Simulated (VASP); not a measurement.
# MgC8 (P6/mmm) in VASP: single point with PBE

Aim: the single point of MgC8 with PBE.

Program: VASP 6.6.1. These are calculated values, not measurements. Logs are shortened: lines on timing, memory, paths and dates and some standing lists are left out, and cuts for length are marked.

## Step 1: The cell of the first run

Symmetry: P6/mmm, No. 191, hexagonal system. Conventional cell: a = 6.372 Å, b = 6.372 Å, c = 4.738 Å, α = 90.00°, β = 90.00°, γ = 120.00°. Mg (site symmetry 6/mmm) has 6 C at 2.53 Å within 3.3 Å. C (site symmetry m2m) has 1 C at 1.32 Å within 1.8 Å. Within 2.6 Å of C (site symmetry -6m2) lie 6 C at 1.95 Å.

The cell was generated, and may not be a known phase.

## Step 2: Single point, PBE

INCAR

```
SYSTEM = MgC8
  ALGO = Normal
  EDIFF = 1E-6
  ENCUT = 600
  GGA = PE
  GGA_COMPAT = .FALSE.
  ISIF = 2
  ISMEAR = 0
  LASPH = .TRUE.
  LCHARG = .FALSE.
  LREAL = .FALSE.
  LWAVE = .FALSE.
  NBANDS = 27
  NELM = 120
  PREC = Accurate
  SIGMA = 0.1
```

KPOINTS

```
k-points
0
G
  3 3 4
  0 0 0
```

POSCAR

```
MgC8
1.0
    6.3715448126     -0.0000000031      0.0000000000
   -3.1857724037      5.5179196706      0.0000000000
    0.0000000000      0.0000000000      4.7375501461
Mg C
1 8
Direct
    0.0000000000      0.0000000000      0.5000000000
    0.6032202728      0.0000000000      0.5000000000
    0.0000000000      0.6032202728      0.5000000000
    0.3967797272      0.3967797272      0.5000000000
    0.3967797272      0.0000000000      0.5000000000
    0.0000000000      0.3967797272      0.5000000000
    0.6032202728      0.6032202728      0.5000000000
    0.3333333333      0.6666666667      0.5000000000
    0.6666666667      0.3333333333      0.5000000000
```

Potentials or basis: VASP PAW PBE potentials, release 64 (Mg, C).

The run is started by

```
> cat potpaw_PBE.64/Mg/POTCAR potpaw_PBE.64/C/POTCAR > POTCAR
> mpirun -np 1 vasp_std > vasp.out
```

OUTCAR:

```text
SYSTEM = MgC8
   EDIFF = 1E-6
   ENCUT = 600
   GGA = PE
   ISIF = 2
   ISMEAR = 0
   LASPH = .TRUE.
   LREAL = .FALSE.
   NELM = 120
   PREC = Accurate

 ion  position               nearest neighbor table
   1  0.000  0.000  0.500-   4 2.53   7 2.53   5 2.53   2 2.53   6 2.53   3 2.53
   2  0.603  0.000  0.500-   5 1.32   9 1.95   8 1.95   1 2.53
   3  0.000  0.603  0.500-   6 1.32   8 1.95   9 1.95   1 2.53
   4  0.397  0.397  0.500-   7 1.32   9 1.95   8 1.95   1 2.53
   5  0.397  0.000  0.500-   2 1.32   8 1.95   9 1.95   1 2.53
   6  0.000  0.397  0.500-   3 1.32   9 1.95   8 1.95   1 2.53
   7  0.603  0.603  0.500-   4 1.32   8 1.95   9 1.95   1 2.53
   8  0.333  0.667  0.500-   3 1.95   5 1.95   6 1.95   2 1.95   7 1.95   4 1.95
   9  0.667  0.333  0.500-   6 1.95   2 1.95   3 1.95   5 1.95   4 1.95   7 1.95

  LATTYP: Found a hexagonal cell.
 ALAT       =     6.3715448126
 C/A-ratio  =     0.7435481167

  Lattice vectors:

 A1 = (   6.3715448126,  -0.0000000031,   0.0000000000)
 A2 = (  -3.1857724037,   5.5179196706,   0.0000000000)
 A3 = (   0.0000000000,   0.0000000000,   4.7375501461)

Analysis of symmetry for initial positions (statically):
=====================================================================
 Subroutine PRICEL returns:
 Original cell was already a primitive cell.

 Routine SETGRP: Setting up the symmetry group for a
 hexagonal supercell.

 Subroutine GETGRP returns: Found 24 space group operations
 (whereof 24 operations were pure point group operations)
 out of a pool of 24 trial point group operations.

The static configuration has the point symmetry D_6h.

Analysis of symmetry for dynamics (positions and initial velocities):
=====================================================================
 Subroutine PRICEL returns:
 Original cell was already a primitive cell.

 Routine SETGRP: Setting up the symmetry group for a
 hexagonal supercell.

 Subroutine GETGRP returns: Found 24 space group operations
 (whereof 24 operations were pure point group operations)
 out of a pool of 24 trial point group operations.

The dynamic configuration has the point symmetry D_6h.

 Subroutine INISYM returns: Found 24 space group operations
 (whereof 24 operations are pure point group operations),
 and found     1 'primitive' translations

----------------------------------------------------------------------------------------

                                     Primitive cell

  volume of cell :     166.5612

  direct lattice vectors                    reciprocal lattice vectors
     6.371544813 -0.000000003  0.000000000     0.156947809  0.090613860  0.000000000
    -3.185772404  5.517919671  0.000000000     0.000000000  0.181227720  0.000000000
     0.000000000  0.000000000  4.737550146     0.000000000  0.000000000  0.211079560

  length of vectors
     6.371544813  6.371544813  4.737550146     0.181227720  0.181227720  0.211079560

  position of ions in fractional coordinates (direct lattice)
     0.000000000  0.000000000  0.500000000
     0.603220273  0.000000000  0.500000000
     0.000000000  0.603220273  0.500000000
     0.396779727  0.396779727  0.500000000
     0.396779727  0.000000000  0.500000000
     0.000000000  0.396779727  0.500000000
     0.603220273  0.603220273  0.500000000
     0.333333333  0.666666667  0.500000000
     0.666666667  0.333333333  0.500000000

  ion indices of the primitive-cell ions
   primitive index   ion index
                 1           1
                 2           2
                 3           3
                 4           4
                 5           5
                 6           6
                 7           7
                 8           8
                 9           9

----------------------------------------------------------------------------------------

 KPOINTS: k-points

Automatic generation of k-mesh.
 Grid dimensions read from file:
 generate k-points for:    3    3    4

 Generating k-lattice:

  Cartesian coordinates                     Fractional coordinates (reciprocal lattice)
     0.052315936  0.030204620  0.000000000     0.333333333  0.000000000  0.000000000
     0.000000000  0.060409240  0.000000000     0.000000000  0.333333333  0.000000000
     0.000000000  0.000000000  0.052769890     0.000000000  0.000000000  0.250000000

  Length of vectors
     0.060409240  0.060409240  0.052769890

  Shift w.r.t. Gamma in fractional coordinates (k-lattice)
     0.000000000  0.000000000  0.000000000

 Subroutine IBZKPT returns following result:
 ===========================================

 Found      9 irreducible k-points:

 Following reciprocal coordinates:
            Coordinates               Weight
  0.000000  0.000000  0.000000      1.000000
  0.333333  0.000000  0.000000      6.000000
  0.333333  0.333333  0.000000      2.000000
  0.000000  0.000000  0.250000      2.000000
  0.333333  0.000000  0.250000     12.000000
  0.333333  0.333333  0.250000      4.000000
  0.000000  0.000000  0.500000      1.000000
  0.333333  0.000000  0.500000      6.000000
  0.333333  0.333333  0.500000      2.000000
   k-points           NKPTS =      9   k-points in BZ     NKDIM =      9   number of bands    NBANDS=     27
   number of dos      NEDOS =    301   number of ions     NIONS =      9
   total plane-waves  NPLWV = 116640
   dimension x,y,z NGX =    54 NGY =   54 NGZ =   40
   dimension x,y,z NGXF=   108 NGYF=  108 NGZF=   80
   ions per type =               1   8
   NGX,Y,Z   is equivalent  to a cutoff of  14.09, 14.09, 14.04 a.u.
   NGXF,Y,Z  is equivalent  to a cutoff of  28.18, 28.18, 28.07 a.u.
 SYSTEM =  MgC8
   PREC   = accura    normal or accurate (medium, high low for compatibility)
   ISTART =      0    job   : 0-new  1-cont  2-samecut
   ICHARG =      2    charge: 1-file 2-atom 10-const
   ISPIN  =      1    spin polarized calculation?
   LNONCOLLINEAR =      F non collinear calculations
   LSORBIT =      F    spin-orbit coupling
   LASPH  =      T    aspherical Exc in radial PAW
   ENCUT  =  600.0 eV  44.10 Ry    6.64 a.u.  12.73 12.73  9.46*2*pi/ulx,y,z
   NELM   =    120;   NELMIN=  2; NELMDL= -5     # of ELM steps
   EDIFF  = 0.1E-05   stopping-criterion for ELM
   LREAL  =      F    real-space projection
   EDIFFG = 0.1E-04   stopping-criterion for IOM
   NSW    =      0    number of steps for IOM
   IBRION =     -1    ionic relax: 0-MD 1-quasi-New 2-CG
   NFREE  =      0    steps in history (QN), initial steepest desc. (CG)
   ISIF   =      2    stress and relaxation
   ISYM   =      2    0-nonsym 1-usesym 2-fastsym
   POTIM  = 0.5000    time-step for ionic-motion
   TEBEG  =    0.0;   TEEND  =   0.0 temperature during run
   PSTRESS=    0.0 pullay stress
   NELECT =      34.0000    total number of electrons
   NUPDOWN=      -1.0000    fix difference up-down
   EMIN   =  10.00;   EMAX   =-10.00  energy-range for DOS
   EFERMI =   0.00;   METHOD = LEGACY
   ISMEAR =     0;   SIGMA  =   0.10  broadening in eV -4-tet -1-fermi 0-gaus
   EFERMI_NEDOS =   21; number of points for ismear=-14 and -15
   IALGO  =     38    algorithm
   IMIX   =      4    mixing-type and parameters
     AMIX     =   0.40;   BMIX     =  1.00
     AMIX_MAG =   1.60;   BMIX_MAG =  1.00
  volume/ion in A,a.u.               =      18.51       124.89
  Fermi-wavevector in a.u.,A,eV,Ry     =   0.963925  1.821554 12.641867  0.929151
  Thomas-Fermi vector in A             =   2.093512
   LORBIT       =      0    0 simple, 1 ext, 2 COOP (PROOUT), +10 PAW based schemes
   GGA     = PE    functional components
   LHFCALC =     F    Hartree Fock is set to
   AEXX    =    0.0000 exact exchange contribution
   IVDW    =     0    specifies the selected vdW correction
   LEPSILON=     F    determine dielectric tensor
   LRPA    =     F    only Hartree local field effects (RPA)
 non-spin polarized calculation
 Gauss-broadening in eV      SIGMA  =   0.10
  energy-cutoff  :      600.00
  volume of cell :      166.56
 maximum number of plane-waves:      5610
 NGX is ok and might be reduce to    54

 number of electron      33.9999999 magnetization

 Free energy of the ion-electron system (eV)
  ---------------------------------------------------
  ext. energy  EPLUGINS =         0.00000000
  ---------------------------------------------------
  free energy    TOTEN  =       -50.61017142 eV

  energy without entropy =      -50.59206082  energy(sigma->0) =      -50.60111612

 E-fermi :   0.0689     XC(G=0):  -7.1792

 val. band max:       -0.0256122149   @ k =   0.3333   0.0000   0.5000
 cond. band min:       0.1275103190   @ k =   0.3333   0.0000   0.5000
 fundamental gap:      0.1531225338
 Fermi energy:         0.0689198184

 k-point     1 :       0.0000    0.0000    0.0000
  band No.  band energies     occupation
      1     -16.4081      2.00000
      2     -14.5340      2.00000
      3     -14.5340      2.00000
      4     -11.9778      2.00000
      5      -7.6795      2.00000
      6      -7.6795      2.00000
[... 19 lines left out ...]
     26       5.7780      0.00000
     27       6.6702      0.00000

 k-point     2 :       0.3333    0.0000    0.0000
  band No.  band energies     occupation
      1     -16.1500      2.00000
      2     -15.1793      2.00000
      3     -14.5494      2.00000
      4     -10.9404      2.00000
      5      -8.4312      2.00000
      6      -7.0854      2.00000
[... 19 lines left out ...]
     26       5.0863      0.00000
     27       5.2176      0.00000

 k-point     3 :       0.3333    0.3333    0.0000
  band No.  band energies     occupation
      1     -15.7323      2.00000
      2     -15.7323      2.00000
      3     -14.5693      2.00000
      4      -9.6983      2.00000
      5      -9.6983      2.00000
      6      -7.0150      2.00000
[... 19 lines left out ...]
     26       4.9380      0.00000
     27       4.9380      0.00000

 k-point     4 :       0.0000    0.0000    0.2500
  band No.  band energies     occupation
      1     -16.4013      2.00000
      2     -14.5299      2.00000
      3     -14.5299      2.00000
      4     -11.9705      2.00000
      5      -7.6667      2.00000
      6      -7.6667      2.00000
[... 19 lines left out ...]
     26       5.7172      0.00000
     27       6.7247      0.00000

 k-point     5 :       0.3333    0.0000    0.2500
  band No.  band energies     occupation
      1     -16.1434      2.00000
      2     -15.1740      2.00000
      3     -14.5451      2.00000
      4     -10.9340      2.00000
      5      -8.4232      2.00000
      6      -7.0747      2.00000
[... 19 lines left out ...]
     26       5.1088      0.00000
     27       5.2850      0.00000

 k-point     6 :       0.3333    0.3333    0.2500
  band No.  band energies     occupation
      1     -15.7263      2.00000
      2     -15.7263      2.00000
      3     -14.5649      2.00000
      4      -9.6925      2.00000
      5      -9.6925      2.00000
      6      -6.9855      2.00000
[... 19 lines left out ...]
     26       5.0215      0.00000
     27       5.0215      0.00000

 k-point     7 :       0.0000    0.0000    0.5000
  band No.  band energies     occupation
      1     -16.3944      2.00000
      2     -14.5259      2.00000
      3     -14.5259      2.00000
      4     -11.9634      2.00000
      5      -7.6539      2.00000
      6      -7.6539      2.00000
[... 19 lines left out ...]
     26       5.6575      0.00000
     27       6.7382      0.00000

 k-point     8 :       0.3333    0.0000    0.5000
  band No.  band energies     occupation
      1     -16.1369      2.00000
      2     -15.1686      2.00000
      3     -14.5409      2.00000
      4     -10.9276      2.00000
      5      -8.4152      2.00000
      6      -7.0639      2.00000
[... 19 lines left out ...]
     26       4.9858      0.00000
     27       5.1060      0.00000

 k-point     9 :       0.3333    0.3333    0.5000
  band No.  band energies     occupation
      1     -15.7202      2.00000
      2     -15.7202      2.00000
      3     -14.5603      2.00000
      4      -9.6865      2.00000
      5      -9.6865      2.00000
      6      -6.9552      2.00000
[... 19 lines left out ...]
     26       5.0555      0.00000
     27       5.2453      0.00000

------------------------ aborting loop because EDIFF is reached ----------------------------------------

  FORCE on cell =-STRESS in cart. coord.  units (eV):
  Direction    XX          YY          ZZ          XY          YZ          ZX
  --------------------------------------------------------------------------------------
  -------------------------------------------------------------------------------------
  Total       -0.0885967     -0.0885967      0.1588114      0.0000000      0.0000000      0.0000000
  in kB       -0.8522247     -0.8522247      1.5276305      0.0000000      0.0000000      0.0000000
  external PRESSURE =      -0.0589397 kB  Pullay stress =       0.0000000 kB

 VOLUME and BASIS-vectors are now :
 -----------------------------------------------------------------------------
  energy-cutoff  :      600.00
  volume of cell :      166.56
      direct lattice vectors                 reciprocal lattice vectors
     6.371544813 -0.000000003  0.000000000     0.156947809  0.090613860  0.000000000
    -3.185772404  5.517919671  0.000000000     0.000000000  0.181227720  0.000000000
     0.000000000  0.000000000  4.737550146     0.000000000  0.000000000  0.211079560

 POSITION                                       TOTAL-FORCE (eV/Angst)
 -----------------------------------------------------------------------------------
      0.00000      0.00000      2.36878        -0.000000      0.000000      0.000000
      3.84345     -0.00000      2.36878         0.097575     -0.000000     -0.000000
     -1.92172      3.32852      2.36878        -0.048787      0.084502      0.000000
      1.26405      2.18940      2.36878        -0.048787     -0.084502     -0.000000
      2.52810     -0.00000      2.36878        -0.097575      0.000000      0.000000
     -1.26405      2.18940      2.36878         0.048787     -0.084502     -0.000000
      1.92172      3.32852      2.36878         0.048787      0.084502      0.000000
      0.00000      3.67861      2.36878        -0.000000      0.000000      0.000000
      3.18577      1.83931      2.36878         0.000000     -0.000000      0.000000
 -----------------------------------------------------------------------------------
    total drift:                               -0.000000     -0.000000      0.000000

  FREE ENERGIE OF THE ION-ELECTRON SYSTEM (eV)
  ---------------------------------------------------
  free  energy   TOTEN  =       -50.6101714167 eV

  energy  without entropy=      -50.5920608228  energy(sigma->0) =      -50.60111612
```

Wall time 69 s (1 thread of Intel Xeon (Emerald Rapids), shared host); peak memory 0.33 GiB.

Results:

```
Free energy            : -50.6102 eV
Pressure               : 0.0 GPa
Largest force          : 0.098 eV/Å
Band gap on the k mesh : 0.15 eV
```

Forces on the atoms (eV/Å):
```
Mg   0.000  0.000  0.000
C    0.098  0.000  0.000
C   -0.049  0.085  0.000
C   -0.049 -0.085  0.000
C   -0.098  0.000  0.000
C    0.049 -0.085  0.000
C    0.049  0.085  0.000
C    0.000  0.000  0.000
C    0.000  0.000  0.000
```

Stress tensor (GPa, compression positive):
```
-0.09  0.00  0.00
 0.00 -0.09  0.00
 0.00  0.00  0.15
```

Levels at points of the mesh, in eV from the valence-band top:
```
           k point  band 13  band 14  band 15  band 16  band 17  band 18  band 19  band 20  band 21  band 22
(0.00, 0.00, 0.00)    -2.16    -2.16    -2.12    -2.12    -0.59     1.11     1.11     2.36     3.31     3.31
(0.00, 0.00, 0.50)    -2.31    -2.26    -2.13    -2.13    -0.83     1.13     1.13     2.04     2.68     2.68
```
